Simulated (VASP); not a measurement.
Runs of VASP 6.6.1 on SrTiO3. The structure is that of space group Pm-3m (No. 221), or close to it. The cells are those of the table. 

```csv
level,potentials or basis,cell,cutoff (eV),gap on the mesh (eV),pressure (GPa)
PBE,"VASP PAW PBE potentials, release 64 (Sr_sv, Ti_sv, O)","a = 3.897 Å, 5 atoms",600,(a),6.0
r2SCAN,"VASP PAW PBE potentials, release 64 (Sr_sv, Ti_sv, O)","a = 3.867 Å, 5 atoms",660,2.34,7.0
r2SCAN,"VASP PAW PBE potentials, release 64 (Sr_sv, Ti_sv, O_h)","a = 3.867 Å, 5 atoms",1480,2.35,7.1
PBE,"VASP PAW PBE potentials, release 64 (Sr_sv, Ti_sv, O)","a = 3.936 Å, 5 atoms",600,(b),0.4
r2SCAN,"VASP PAW PBE potentials, release 64 (Sr_sv, Ti_sv, O)","a = 3.907 Å, 5 atoms",660,(c),0.7
```

Alike in all rows: task single point; no spin polarisation; k mesh 6 × 6 × 6; smearing gaussian 0.01 eV.

Problem. Fill in the values left out.

Solution. (a) 1.87; (b) 1.81; (c) 2.27.

Caveats: the cell stands under pressure (at least some runs); the PAW data sets were made with another functional, which shifts forces and pressure a little (at least some runs).

A k mesh can miss the band edges, and the runs leave out spin-orbit coupling on Sr.

Wall times with 5 atoms in the input: PBE single point (2 runs), 24 to 52 s each; r2SCAN single point (3 runs), 1.7 to 11 min each. They ran on one MPI rank of AMD EPYC 7R43 (Zen 3) or Intel Xeon 8481C. Launch command: `mpirun -np 1 vasp_std > vasp.out`. This isn't a like-for-like benchmark. The hosts were shared, so the times are rough.
